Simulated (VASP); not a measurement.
Input of a VASP 6.6.1 run:

The input INCAR:

```
  PREC = Accurate
  ENCUT = 520
  EDIFF = 1E-6
  ISMEAR = -1
  SIGMA = 0.06122561905347299
  LREAL = False
  LASPH = True
  NELM = 100
  ALGO = Normal
  ISIF = 2
  LWAVE = False
  LCHARG = False
  GGA = PE
  NBANDS = 10
```

Contents of KPOINTS:

```
regular mesh
0
Gamma
  54 54 54
```

File POSCAR:

```
Fe
1.0
    0.0000000000      1.7250450174      1.7250450174
    1.7250450174      0.0000000000      1.7250450174
    1.7250450174      1.7250450174      0.0000000000
Fe
1
Direct
    0.0000000000      0.0000000000      0.0000000000
```

Potentials or basis: VASP PAW PBE potentials, release 64 (Fe).

Launch:

```console
$ cat potpaw_PBE.64/Fe/POTCAR > POTCAR
$ mpirun -np 1 vasp_std > vasp.out
```

**Question.** Estimate the band gap on the k mesh.

**Answer.** Zero (band 4 reaches 8.03 eV, above the bottom of band 5 at 5.96 eV).

**Question.** Estimate the pressure.

**Answer.** -0.7 GPa.

Caveat: the run has no spin polarisation. Spin polarisation is off, so any magnetic state and its effect on volume and gap are missing.

Cost: a run of the PBE single point behind this took 2.7 min of wall time on one MPI rank of AMD EPYC 9R45 (Zen 5). The host was shared with other jobs, which can slow a run.
